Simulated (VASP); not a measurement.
ScOF, 6 atoms in the cell. It takes space group P4/nmm (No. 129, tetragonal). Conventional cell: a = 3.628 Å, b = 3.628 Å, c = 5.172 Å, α = 90.00°, β = 90.00°, γ = 90.00°. Sc (site symmetry 4mm) has 4 O at 2.10 Å and 4 F at 2.37 Å within 2.8 Å. O (site symmetry -4m2) has 4 Sc at 2.10 Å and 4 O at 2.57 Å and 2 F at 2.59 Å within 2.8 Å. F (site symmetry -4m2) has 4 Sc at 2.37 Å and 4 F at 2.57 Å and 2 O at 2.59 Å within 3.1 Å. 

* Program: VASP 6.6.1
* Task: single point
* Functional: LDA
* Potentials or basis: VASP PAW LDA potentials, release 64 (Sc_sv, O, F)
* Cutoff: 600 eV
* k mesh: 6 × 6 × 4
* Occupations: fermi-dirac, width 0.1 eV
* Spin: no spin polarisation
* Dipole correction: no
* Further INCAR settings: ALGO = Normal; EDIFF = 1e-06; NBANDS = 33

Potentials or basis: VASP PAW LDA potentials, release 64 (Sc_sv, O, F).

Run with:

```bash
$ cat potpaw_LDA.64/Sc_sv/POTCAR potpaw_LDA.64/O/POTCAR potpaw_LDA.64/F/POTCAR > POTCAR
$ mpirun -np 1 vasp_std > vasp.out
```

Hardware: 1 thread of Intel Xeon 8481C, with other jobs on the host.

Q: Estimate the wall time of this run.

A: It took 110 s on 1 thread of Intel Xeon 8481C, with other jobs on the host, peak memory 0.21 GiB. Counts: scf iterations 15, k points 30.
